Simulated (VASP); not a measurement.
# Fe (P6_3/mmc) in VASP: settings compared

Fe is run at these levels: PBE, LDA; tasks: electric field gradients.

All numbers are computed with VASP 6.6.1; they aren't measurements. Logs are shortened: lines on timing, memory, paths and dates and some standing lists are left out, and cuts for length are marked.

### Step 1. The cell of the first run

The structure is hexagonal, space group P6_3/mmc (No. 194). Conventional cell: a = 2.483 Å, b = 2.483 Å, c = 3.842 Å, α = 90.00°, β = 90.00°, γ = 120.00°. Within 3.2 Å of Fe (site symmetry -6m2) lie 12 Fe at 2.40 to 2.48 Å.

This isn't the form of Fe at room conditions, which is bcc.

### Step 2. Electric field gradients, PBE (equal xx and yy strain of +2 %)

The input, INCAR:

```
SYSTEM = Fe
PREC     = Accurate       ! precision mode
ENCUT    = 520            ! plane-wave cutoff, eV
EDIFF    = 1E-8           ! SCF threshold, eV
ISMEAR   = -1             ! smearing method
SIGMA    = 0.08           ! smearing width, eV
LREAL    = .FALSE.        ! projectors in reciprocal space
LASPH    = .TRUE.         ! aspherical terms in the spheres
NELM     = 120            ! most SCF steps
ALGO     = Normal         ! electronic algorithm
ISIF     = 2              ! what is computed and relaxed
LWAVE    = .FALSE.        ! write WAVECAR
LCHARG   = .FALSE.        ! write CHGCAR
GGA      = PE             ! functional
LEFG     = .TRUE.       
NBANDS   = 15             ! bands
GGA_COMPAT= .FALSE.
```

The input, KPOINTS:

```
regular mesh
0
G
  17 17 10
  0 0 0
```

The input, POSCAR:

```
Fe
1.0
    2.4828407370      0.0000000000      0.0000000000
   -1.2414203685      2.1502031518      0.0000000000
    0.0000000000      0.0000000000      3.8419344700
Fe
2
Direct
    0.3333333333      0.6666666667      0.2500000000
    0.6666666667      0.3333333333      0.7500000000
```

Potentials or basis: VASP PAW PBE potentials, release 64 (Fe).

On the command line:

```sh
> cat potpaw_PBE.64/Fe/POTCAR > POTCAR
> mpirun -np 1 vasp_std > vasp.out
```

OUTCAR:

```text
SYSTEM = Fe
   PREC = Accurate
   ENCUT = 520
   EDIFF = 1E-8
   ISMEAR = -1
   LREAL = .FALSE.
   LASPH = .TRUE.
   NELM = 120
   ISIF = 2
   GGA = PE

 ion  position               nearest neighbor table
   1  0.333  0.667  0.250-   2 2.40   2 2.40   2 2.40   2 2.40   2 2.40   2 2.40
   2  0.667  0.333  0.750-   1 2.40   1 2.40   1 2.40   1 2.40   1 2.40   1 2.40

  LATTYP: Found a hexagonal cell.
 ALAT       =     2.4828407370
 C/A-ratio  =     1.5473946487

  Lattice vectors:

 A1 = (   2.4828407370,   0.0000000000,   0.0000000000)
 A2 = (  -1.2414203685,   2.1502031518,   0.0000000000)
 A3 = (   0.0000000000,   0.0000000000,   3.8419344700)

Analysis of symmetry for initial positions (statically):
=====================================================================
 Subroutine PRICEL returns:
 Original cell was already a primitive cell.

 Routine SETGRP: Setting up the symmetry group for a
 hexagonal supercell.

 Subroutine GETGRP returns: Found 24 space group operations
 (whereof 12 operations were pure point group operations)
 out of a pool of 24 trial point group operations.

The static configuration has the point symmetry D_3d.
 The point group associated with its full space group is D_6h.

Analysis of symmetry for dynamics (positions and initial velocities):
=====================================================================
 Subroutine PRICEL returns:
 Original cell was already a primitive cell.

 Routine SETGRP: Setting up the symmetry group for a
 hexagonal supercell.

 Subroutine GETGRP returns: Found 24 space group operations
 (whereof 12 operations were pure point group operations)
 out of a pool of 24 trial point group operations.

The dynamic configuration has the point symmetry D_3d.
 The point group associated with its full space group is D_6h.

 Subroutine INISYM returns: Found 24 space group operations
 (whereof 12 operations are pure point group operations),
 and found     1 'primitive' translations

----------------------------------------------------------------------------------------

                                     Primitive cell

  volume of cell :      20.5106

  direct lattice vectors                    reciprocal lattice vectors
     2.482840737  0.000000000  0.000000000     0.402764456  0.232536167  0.000000000
    -1.241420369  2.150203152  0.000000000     0.000000000  0.465072335  0.000000000
     0.000000000  0.000000000  3.841934470     0.000000000  0.000000000  0.260285543

  length of vectors
     2.482840737  2.482840737  3.841934470     0.465072335  0.465072335  0.260285543

  position of ions in fractional coordinates (direct lattice)
     0.333333333  0.666666667  0.250000000
     0.666666667  0.333333333  0.750000000

  ion indices of the primitive-cell ions
   primitive index   ion index
                 1           1
                 2           2

----------------------------------------------------------------------------------------

 KPOINTS: regular mesh

Automatic generation of k-mesh.
 Grid dimensions read from file:
 generate k-points for:   17   17   10

 Generating k-lattice:

  Cartesian coordinates                     Fractional coordinates (reciprocal lattice)
     0.023692027  0.013678598  0.000000000     0.058823529  0.000000000  0.000000000
     0.000000000  0.027357196  0.000000000     0.000000000  0.058823529  0.000000000
     0.000000000  0.000000000  0.026028554     0.000000000  0.000000000  0.100000000

  Length of vectors
     0.027357196  0.027357196  0.026028554

  Shift w.r.t. Gamma in fractional coordinates (k-lattice)
     0.000000000  0.000000000  0.000000000

[... 36 lines left out ...]
   dimension x,y,z NGXF=    36 NGYF=   36 NGZF=   60
   ions per type =               2
   NGX,Y,Z   is equivalent  to a cutoff of  12.05, 12.05, 12.98 a.u.
   NGXF,Y,Z  is equivalent  to a cutoff of  24.10, 24.10, 25.96 a.u.
 SYSTEM =  Fe
   PREC   = accura    normal or accurate (medium, high low for compatibility)
   ISTART =      0    job   : 0-new  1-cont  2-samecut
   ICHARG =      2    charge: 1-file 2-atom 10-const
   ISPIN  =      1    spin polarized calculation?
   LNONCOLLINEAR =      F non collinear calculations
   LSORBIT =      F    spin-orbit coupling
   LASPH  =      T    aspherical Exc in radial PAW
   ENCUT  =  520.0 eV  38.22 Ry    6.18 a.u.   4.62  4.62  7.14*2*pi/ulx,y,z
   NELM   =    120;   NELMIN=  2; NELMDL= -5     # of ELM steps
   EDIFF  = 0.1E-07   stopping-criterion for ELM
   LREAL  =      F    real-space projection
   EDIFFG = 0.1E-06   stopping-criterion for IOM
   NSW    =      0    number of steps for IOM
   IBRION =     -1    ionic relax: 0-MD 1-quasi-New 2-CG
   NFREE  =      0    steps in history (QN), initial steepest desc. (CG)
   ISIF   =      2    stress and relaxation
   ISYM   =      2    0-nonsym 1-usesym 2-fastsym
   POTIM  = 0.5000    time-step for ionic-motion
   TEBEG  =    0.0;   TEEND  =   0.0 temperature during run
   PSTRESS=    0.0 pullay stress
   NELECT =      16.0000    total number of electrons
   NUPDOWN=      -1.0000    fix difference up-down
   EMIN   =  10.00;   EMAX   =-10.00  energy-range for DOS
   EFERMI =   0.00;   METHOD = LEGACY
   ISMEAR =    -1;   SIGMA  =   0.08  broadening in eV -4-tet -1-fermi 0-gaus
   EFERMI_NEDOS =   21; number of points for ismear=-14 and -15
   IALGO  =     38    algorithm
   IMIX   =      4    mixing-type and parameters
     AMIX     =   0.40;   BMIX     =  1.00
     AMIX_MAG =   1.60;   BMIX_MAG =  1.00
  volume/ion in A,a.u.               =      10.26        69.21
  Fermi-wavevector in a.u.,A,eV,Ry     =   1.507031  2.847875 30.900750  2.271141
  Thomas-Fermi vector in A             =   2.617670
   LORBIT       =      0    0 simple, 1 ext, 2 COOP (PROOUT), +10 PAW based schemes
   GGA     = PE    functional components
   LHFCALC =     F    Hartree Fock is set to
   AEXX    =    0.0000 exact exchange contribution
   IVDW    =     0    specifies the selected vdW correction
   LEPSILON=     F    determine dielectric tensor
   LRPA    =     F    only Hartree local field effects (RPA)
 non-spin polarized calculation
  energy-cutoff  :      520.00
  volume of cell :       20.51
 maximum number of plane-waves:       563
   NGX =  9   NGY =  9   NGZ = 15

 number of electron      15.9999993 magnetization

 Free energy of the ion-electron system (eV)
  ---------------------------------------------------
  ext. energy  EPLUGINS =         0.00000000
  ---------------------------------------------------
  free energy    TOTEN  =       -16.32509792 eV

  energy without entropy =      -16.26906330  energy(sigma->0) =      -16.29708061

 E-fermi :   6.8395     XC(G=0): -13.7530

 val. band max:        6.8335395576   @ k =   0.4706   0.0588   0.5000
 cond. band min:       6.8434370348   @ k =   0.3529   0.2353   0.3000
 fundamental gap:      0.0098974772
 Fermi energy:         6.8394845965

 k-point     1 :       0.0000    0.0000    0.0000
  band No.  band energies     occupation
      1      -2.0411      2.00000
      2       1.9489      2.00000
      3       5.1872      2.00000
      4       5.1872      2.00000
      5       5.4649      2.00000
      6       5.6822      2.00000
      7       5.6822      2.00000
      8       5.8988      1.99998
      9       5.8988      1.99998
     10       7.5437      0.00030
     11       7.5437      0.00030
     12       7.6551      0.00007
     13      15.8578      0.00000
     14      28.4018      0.00000
[... 401 lines left out ...]
      2       3.1630      2.00000
      3       3.5709      2.00000
      4       3.7095      2.00000
      5       4.9266      2.00000
      6       5.4201      2.00000
      7       5.7178      2.00000
      8       6.4643      1.98178
      9       6.9039      0.61787
     10       7.4282      0.00127
     11       7.7977      0.00001
     12      14.2804      0.00000
     13      16.2597      0.00000
     14      19.9275      0.00000
     15      20.6765      0.00000

 [... further k-points ...]

------------------------ aborting loop because EDIFF is reached ----------------------------------------

  FORCE on cell =-STRESS in cart. coord.  units (eV):
  Direction    XX          YY          ZZ          XY          YZ          ZX
  --------------------------------------------------------------------------------------
  -------------------------------------------------------------------------------------
  Total       -0.5996822     -0.5996822      0.5500274      0.0000000      0.0000000      0.0000000
  in kB      -46.8439394    -46.8439394     42.9651758      0.0000000      0.0000000      0.0000000
  external PRESSURE =     -16.9075677 kB  Pullay stress =       0.0000000 kB

 VOLUME and BASIS-vectors are now :
 -----------------------------------------------------------------------------
  energy-cutoff  :      520.00
  volume of cell :       20.51
      direct lattice vectors                 reciprocal lattice vectors
     2.482840737  0.000000000  0.000000000     0.402764456  0.232536167  0.000000000
    -1.241420369  2.150203152  0.000000000     0.000000000  0.465072335  0.000000000
     0.000000000  0.000000000  3.841934470     0.000000000  0.000000000  0.260285543

 POSITION                                       TOTAL-FORCE (eV/Angst)
 -----------------------------------------------------------------------------------
     -0.00000      1.43347      0.96048        -0.000000      0.000000      0.000000
      1.24142      0.71673      2.88145         0.000000     -0.000000      0.000000
 -----------------------------------------------------------------------------------
    total drift:                                0.000000     -0.000000     -0.000000

  FREE ENERGIE OF THE ION-ELECTRON SYSTEM (eV)
  ---------------------------------------------------
  free  energy   TOTEN  =       -16.3250979227 eV

  energy  without entropy=      -16.2690632994  energy(sigma->0) =      -16.29708061

 Electric field gradients (V/A^2)
---------------------------------------------------------------------
 ion       V_xx      V_yy      V_zz      V_xy      V_xz      V_yz
---------------------------------------------------------------------
   1       5.891     5.890   -11.781    -0.001     0.000     0.000
   2       5.891     5.890   -11.781    -0.001     0.000     0.000
---------------------------------------------------------------------

 Electric field gradients after diagonalization (V/A^2)
 (convention: |V_zz| > |V_xx| > |V_yy|)
----------------------------------------------------------------------
 ion       V_xx      V_yy      V_zz     asymmetry (V_yy - V_xx)/ V_zz
----------------------------------------------------------------------
   1       5.892     5.889   -11.781       0.000
   2       5.892     5.889   -11.781       0.000
----------------------------------------------------------------------

           NMR quadrupolar parameters

 Cq : quadrupolar parameter    Cq=e*Q*V_zz/h
 eta: asymmetry parameters     (V_yy - V_xx)/ V_zz
 Q  : nuclear electric quadrupole moment in mb (millibarn)
----------------------------------------------------------------------
 ion       Cq(MHz)       eta       Q (mb)
----------------------------------------------------------------------
   1      -0.028       0.000       1.000
   2      -0.028       0.000       1.000
----------------------------------------------------------------------
```

Wall time 40 s (1 thread of AMD EPYC 7R13 (Zen 3), shared host); peak memory 0.14 GiB.

Results:

```yaml
Free_energy: -16.3251 eV
Pressure: -1.7 GPa
Band_gap_on_the_k_mesh: zero (bands 8 and 9 overlap by 1.75 eV)
Largest_electric_field_gradient_by_atom: Fe -11.8 V/Å²
```

Electric field gradients, principal values (V/Å²):
| atom | least | middle | greatest (by size) |
| --- | --- | --- | --- |
| 1 Fe | 5.889 | 5.892 | -11.781 |
| 2 Fe | 5.889 | 5.892 | -11.781 |

Caveat: the cell differs from its parent crystal (equal xx and yy strain of +2 %); without QUAD_EFG the Cq values of the log hold for a quadrupole moment of 1 mb, not for the nuclei; the run has no spin polarisation. Spin polarisation is off, so any magnetic state and its effect on volume and gap are missing.

### Step 3. Electric field gradients, LDA (9.46 Å³/atom)

This run uses another cell than the first one, of 9.46 Å³/atom.

The input, INCAR:

```
SYSTEM = Fe
PREC = Accurate ; ENCUT = 520
EDIFF = 1E-8 ; ISMEAR = -1
SIGMA = 0.08 ; LREAL = .False.
LASPH = .True. ; NELM = 60
ALGO = Normal ; ISIF = 2
LWAVE = .False. ; LCHARG = .False.
LEFG = .True. ; NBANDS = 15
```

The input, KPOINTS:

```
regular mesh
0
Gamma
  17 17 10
  0 0 0
```

The input, POSCAR:

```
Fe
1.0
    2.4012595311      0.0000000000      0.0000000000
   -1.2006297656      2.0795517550      0.0000000000
    0.0000000000      0.0000000000      3.7900100715
Fe
2
Direct
    0.3333333333      0.6666666667      0.2500000000
    0.6666666667      0.3333333333      0.7500000000
```

Potentials or basis: VASP PAW LDA potentials, release 64 (Fe).

On the command line:

```sh
> cat potpaw_LDA.64/Fe/POTCAR > POTCAR
> mpirun -np 1 vasp_std > vasp.out
```

OUTCAR:

```text
SYSTEM = Fe
   PREC = Accurate
   ENCUT = 520
   EDIFF = 1E-8
   ISMEAR = -1
   LREAL = .False.
   LASPH = .True.
   NELM = 60
   ISIF = 2

 ion  position               nearest neighbor table
   1  0.333  0.667  0.250-   2 2.35   2 2.35   2 2.35   2 2.35   2 2.35   2 2.35
   2  0.667  0.333  0.750-   1 2.35   1 2.35   1 2.35   1 2.35   1 2.35   1 2.35

  LATTYP: Found a hexagonal cell.
 ALAT       =     2.4012595311
 C/A-ratio  =     1.5783425417

  Lattice vectors:

 A1 = (   2.4012595311,   0.0000000000,   0.0000000000)
 A2 = (  -1.2006297656,   2.0795517550,   0.0000000000)
 A3 = (   0.0000000000,   0.0000000000,   3.7900100715)

Analysis of symmetry for initial positions (statically):
=====================================================================
 Subroutine PRICEL returns:
 Original cell was already a primitive cell.

 Routine SETGRP: Setting up the symmetry group for a
 hexagonal supercell.

 Subroutine GETGRP returns: Found 24 space group operations
 (whereof 12 operations were pure point group operations)
[... 622 lines left out ...]
     2.401259531  0.000000000  0.000000000     0.416448113  0.240436430  0.000000000
    -1.200629766  2.079551755  0.000000000     0.000000000  0.480872860  0.000000000
     0.000000000  0.000000000  3.790010071     0.000000000  0.000000000  0.263851542

 POSITION                                       TOTAL-FORCE (eV/Angst)
 -----------------------------------------------------------------------------------
     -0.00000      1.38637      0.94750        -0.000000     -0.000000      0.000000
      1.20063      0.69318      2.84251         0.000000      0.000000      0.000000
 -----------------------------------------------------------------------------------
    total drift:                                0.000000      0.000000     -0.000000

  FREE ENERGIE OF THE ION-ELECTRON SYSTEM (eV)
  ---------------------------------------------------
  free  energy   TOTEN  =       -18.8458996244 eV

  energy  without entropy=      -18.7955953606  energy(sigma->0) =      -18.82074749

 Electric field gradients (V/A^2)
---------------------------------------------------------------------
 ion       V_xx      V_yy      V_zz      V_xy      V_xz      V_yz
---------------------------------------------------------------------
   1       4.523     4.524    -9.047     0.001     0.000    -0.000
   2       4.523     4.524    -9.047     0.001    -0.000     0.000
---------------------------------------------------------------------

 Electric field gradients after diagonalization (V/A^2)
 (convention: |V_zz| > |V_xx| > |V_yy|)
----------------------------------------------------------------------
 ion       V_xx      V_yy      V_zz     asymmetry (V_yy - V_xx)/ V_zz
----------------------------------------------------------------------
   1       4.524     4.522    -9.047       0.000
   2       4.524     4.522    -9.047       0.000
----------------------------------------------------------------------

           NMR quadrupolar parameters

 Cq : quadrupolar parameter    Cq=e*Q*V_zz/h
 eta: asymmetry parameters     (V_yy - V_xx)/ V_zz
 Q  : nuclear electric quadrupole moment in mb (millibarn)
----------------------------------------------------------------------
 ion       Cq(MHz)       eta       Q (mb)
----------------------------------------------------------------------
   1      -0.022       0.000       1.000
   2      -0.022       0.000       1.000
----------------------------------------------------------------------
```

OSZICAR:

```text
N       E                     dE             d eps       ncg     rms          rms(c)
DAV:   1     0.767544725355E+02    0.76754E+02   -0.71296E+03  6060   0.149E+03
DAV:   2    -0.198995796587E+02   -0.96654E+02   -0.86186E+02  5940   0.251E+02
DAV:   3    -0.220086057666E+02   -0.21090E+01   -0.20172E+01  7284   0.544E+01
DAV:   4    -0.220230287667E+02   -0.14423E-01   -0.14421E-01  6990   0.393E+00
DAV:   5    -0.220232396179E+02   -0.21085E-03   -0.21085E-03  7431   0.464E-01    0.191E+01
DAV:   6    -0.190639347527E+02    0.29593E+01   -0.11491E+01  6675   0.778E+01    0.199E+00
DAV:   7    -0.188934752676E+02    0.17046E+00   -0.73805E-01  7039   0.179E+01    0.116E+00
DAV:   8    -0.188599924759E+02    0.33483E-01   -0.43437E-03  9251   0.102E+00    0.568E-01
DAV:   9    -0.188458690644E+02    0.14123E-01   -0.23862E-03  8989   0.634E-01    0.697E-02
DAV:  10    -0.188459307257E+02   -0.61661E-04   -0.13377E-04  8396   0.203E-01    0.411E-02
DAV:  11    -0.188458995738E+02    0.31152E-04   -0.96001E-06  8792   0.699E-02    0.317E-03
DAV:  12    -0.188458996268E+02   -0.52957E-07   -0.46135E-07  6654   0.690E-03    0.142E-03
DAV:  13    -0.188458996244E+02    0.23435E-08   -0.33932E-09  5136   0.627E-04
   1 F= -.18845900E+02 E0= -.18820747E+02  d E =-.503043E-01
```

It took 82 s on 1 thread of AMD EPYC 7R13, shared host; peak memory 0.13 GiB.

What came out:

* Free energy: -18.8459 eV
* Pressure: 3.0 GPa
* Band gap on the k mesh: zero (bands 8 and 9 overlap by 2.05 eV)
* Largest electric field gradient by atom: Fe -9.0 V/Å²

Stress tensor (GPa, compression positive):
```
2.79 0.00 0.00
0.00 2.79 0.00
0.00 0.00 3.52
```

Levels at points of the mesh, in eV from the Fermi level:
```
           k point  band 6  band 7  band 8  band 9  band 10  band 11
(0.00, 0.00, 0.00)   -1.34   -1.34   -0.96   -0.96     0.66     0.80
(0.00, 0.00, 0.50)   -2.00   -2.00   -2.00    0.36     0.36     0.36
```

Electric field gradients, principal values (V/Å²):
```csv
atom,least,middle,greatest (by size)
1 Fe,4.522,4.524,-9.047
2 Fe,4.522,4.524,-9.047
```

Caveat: the cell stands under pressure; without QUAD_EFG the Cq values of the log hold for a quadrupole moment of 1 mb, not for the nuclei; the run has no spin polarisation.
